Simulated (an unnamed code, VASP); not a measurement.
H2O in VASP and in the unnamed code

Contents of INCAR:

```
PREC = Accurate
ENCUT = 1000
EDIFF = 1E-6
ISMEAR = 0
SIGMA = 0.05
LREAL = False
LASPH = True
NELM = 120
ALGO = Normal
ISIF = 2
LWAVE = False
LCHARG = True
LDIPOL = True
IDIPOL = 3
DIPOL = 0.5 0.5 0.662
GGA = PE
IVDW = 12
LELF = True
LVHAR = True
LVACPOTAV = True
NBANDS = 11
GGA_COMPAT = False
NELMDL = -8
```

KPOINTS

```
Automatic mesh
0
Gamma
  3 2 1
```

POSCAR

```
H2O
1.0
    5.0301999808      0.0000000000      0.0000000000
    0.0000000000      7.1137770343      0.0000000000
    0.0000000000      0.0000000000     25.0834499760
O H
1 2
Direct
    0.2895181418      0.5512714459      0.6641813571
    0.4219103158      0.4592625975      0.6748463982
    0.3932825596      0.6473359827      0.6457582577
```

Input for the unnamed code:

```yaml
crystal:
  lattice:
    - [5.0301999808, 0.0, 0.0]
    - [0.0, 7.1137770343, 0.0]
    - [0.0, 0.0, 25.083449976]
  atoms:
    - { symbol: O, position: [0.2895181418, 0.5512714459, 0.6641813571] }
    - { symbol: H, position: [0.4219103158, 0.4592625975, 0.6748463982] }
    - { symbol: H, position: [0.3932825596, 0.6473359827, 0.6457582577] }
basis:
  ecutwfc: 420
kpoints:
  mp_grid: { grid: [3, 2, 1] }
hamiltonian:
  xc: pbe
  dispersion: d3bj
scf:
  occupations: { method: gaussian, width: 0.05 }
output:
  forces: true
  eigenvalues: true
  write_density: true
  volumetric_format: npy
efield:
  axis: 3
  dipole_correction: true
  ramp_width: 0.04
```

Alike in both runs: task single point; functional PBE; dispersion D3(BJ); k mesh 3 × 2 × 1; occupations gaussian, width 0.05 eV; no spin polarisation.

```csv
,VASP,unnamed code
version,VASP 6.6.1,unnamed code
potentials or method,"VASP PAW PBE potentials, release 64 (O_h, H_h)","scalar-relativistic, plane waves, PAW"
plane-wave cutoff (eV),1000,420
valence electrons in the cell,8,8
```

```csv
,VASP,unnamed code,unnamed code less VASP
gap on the k mesh at the Fermi level (eV),5.74,5.73,-0.004
rms of the force components (eV/Å),0.141,0.142,+0.0010
```

Atom by atom the forces differ by 0.006 eV/Å (rms over components).

The k mesh is coarse, so the values compare programs but aren't converged.

Time and hardware:

|  | VASP | unnamed code |
| --- | --- | --- |
| wall time | not given | 1.3 s |
| run on | 1 core | 4 threads |
| processor | Intel Xeon Platinum 8259CL (Skylake/Cascade Lake) | Intel Xeon 6975P-C (Granite Rapids) |
| launch command | `mpirun -np 1 vasp_std > vasp.out` | `dft run input.yaml --threads 4 --pin off --max-ram 12288MiB --backend cpu --events-out ev --progress --plain --runs-dir out` |

Each run was timed once on a host shared with other jobs, which can slow it. A run may also have computed things that aren't shown. The unnamed code was a development build. These times show the scale of the cost.
